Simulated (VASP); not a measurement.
The system is ScAlN2.

```
Al Sc N
1.0
     3.32230    0.00000    0.00000
    -1.66115    2.87719    0.00000
     0.00000    0.00000    5.16664
Al Sc N
1 1 2
Cartesian
  0.0000 1.9181 -0.0052
  1.6611 0.9591 2.5094
  0.0000 1.9181 1.8706
  1.6611 0.9591 4.6667
```

Base run:

* Program: VASP 6.6.1
* Functional: r2SCAN
* Potentials or basis: VASP PAW PBE potentials, release 64 (Al, Sc_sv, N)
* Cutoff: 660 eV
* k mesh: 6 × 6 × 4
* Occupations: gaussian, width 0.01 eV
* Spin: no spin polarisation

Its results: band gap on the k mesh 3.60 eV; pressure 0.7 GPa; largest force 0.108 eV/Å.

Problem. The run is repeated on the same cell with these changes: functional from r2SCAN to PBE; cutoff from 660 eV to 600 eV. What comes out?

Solution. Band gap on the k mesh 3.20 eV; pressure 3.0 GPa; largest force 0.129 eV/Å.

Caveats: the PAW data sets were made with another functional, which shifts forces and pressure a little (at least some runs); the cell stands under pressure (at least some runs).

A k mesh can miss the band edges.

Wall-clock times with 4 atoms in the input: PBE single point, 28 s on one MPI rank of Intel Xeon 8481C; r2SCAN single point, 3.1 min on one MPI rank of Intel Xeon (Emerald Rapids). Launch command: `mpirun -np 1 vasp_std > vasp.out`. The times give a sense of scale, and aren't a controlled comparison. The hosts were shared with other jobs.
